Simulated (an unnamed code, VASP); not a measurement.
One calculation of PbO, two programs

Contents of POSCAR:

```
PbO
1.0
    3.9900000000      0.0000000000      0.0000000000
    0.0000000000      3.9900000000      0.0000000000
    0.0000000000      0.0000000000      5.0100000000
Pb O
2 2
Direct
    0.5000000000      0.0000000000      0.7600000000
    0.0000000000      0.5000000000      0.2400000000
    0.5000000000      0.5000000000      0.0000000000
    0.0000000000      0.0000000000      0.0000000000
```

The input INCAR.step1:

```
SYSTEM = PbO
ALGO = Normal
EDIFF = 1E-5
ENCUT = 580
GGA = PE
GGA_COMPAT = .FALSE.
ISIF = 2
ISMEAR = -1
LASPH = .TRUE.
LCHARG = .FALSE.
LREAL = .FALSE.
LWAVE = .TRUE.
NBANDS = 28
NELM = 120
PREC = Accurate
SIGMA = 0.05
```

Contents of INCAR.step2:

```
SYSTEM = PbO
AEXX = 0.5
ALGO = Normal
EDIFF = 1E-6
ENCUT = 580
GGA_COMPAT = .FALSE.
ISIF = 2
ISMEAR = -1
ISTART = 1
LASPH = .TRUE.
LCHARG = .FALSE.
LHFCALC = .TRUE.
LMIXTAU = .TRUE.
LREAL = .FALSE.
LWAVE = .FALSE.
METAGGA = R2SCAN
NBANDS = 28
NELM = 120
PREC = Accurate
PRECFOCK = Normal
SIGMA = 0.05
```

Contents of KPOINTS:

```
k-points
0
G
  4 4 3
  0 0 0
```

File input.yaml:

```yaml
crystal:
  lattice:
    - [3.99, 0.0, 0.0]
    - [0.0, 3.99, 0.0]
    - [0.0, 0.0, 5.01]
  atoms:
    - { symbol: Pb, position: [0.5, 0.0, 0.76] }
    - { symbol: Pb, position: [0.0, 0.5, 0.24] }
    - { symbol: O, position: [0.5, 0.5, 0.0] }
    - { symbol: O, position: [0.0, 0.0, 0.0] }
hamiltonian:
  xc: r2scan50
  pseudopotentials: { kind: paw }
kpoints:
  mp_grid: { grid: [4, 4, 3] }
  band_path:
    path:
      - [[0.0, 0.0, 0.0], [0.0, 0.5, 0.0], [0.5, 0.5, 0.0], [0.0, 0.0, 0.0], [0.0, 0.0, 0.5], [0.0, 0.5, 0.5], [0.5, 0.5, 0.5], [0.0, 0.0, 0.5]]
      - [[0.0, 0.5, 0.0], [0.0, 0.5, 0.5]]
      - [[0.5, 0.5, 0.0], [0.5, 0.5, 0.5]]
    npoints: 4
scf:
  occupations: { method: fermi_dirac, width: 0.05 }
  n_extra_bands: 10
output:
  forces: true
  stress: true
  eigenvalues: true
  fatbands: false
```

Alike in both runs: functional r2SCAN50; k mesh 4 × 4 × 3; occupations fermi-dirac, width 0.05 eV; no spin polarisation.

|  | VASP | unnamed code |
| --- | --- | --- |
| version | VASP 6.6.1 | unnamed code |
| potentials or method | VASP PAW PBE potentials, release 64 (Pb_d, O) | unnamed-code PAW |
| plane-wave cutoff (eV) | 580 | 500 |
| valence electrons in the cell | 40 | 40 |
| task | single point | band structure |

```csv
,VASP,unnamed code,unnamed code less VASP
gap on the k mesh at the Fermi level (eV),4.08,4.01,-0.063
least direct gap on the mesh (eV),5.84,5.81,-0.025
pressure (GPa),-4.8,-4.9,-0.16
"traceless stress, the component that is largest in VASP (GPa)",0.57,0.61,+0.044
rms of the force components (eV/Å),0.470,0.516,+0.0459
```

VASP's potentials were made for PBE, not for r2SCAN50. Atom by atom the forces differ by 0.046 eV/Å (rms over components).

Neither program's run includes spin-orbit coupling.

Cost of the runs:

|  | VASP | unnamed code |
| --- | --- | --- |
| wall time | not given | 11 min |
| run on | 1 core | 2 threads |
| processor | Intel Xeon Platinum 8375C (Ice Lake) | Intel Xeon at 2.5 GHz (Skylake/Cascade Lake) |
| launch command | `mpirun -np 1 vasp_std > vasp.out` | `dft run input.yaml --threads 2 --pin off --max-ram 5632MiB --backend cpu --events-out ev --progress --plain --runs-dir out` |

Each time is that of a single run on a shared host, so it is rough. A run may also have computed things that aren't shown. The unnamed code was a development build.
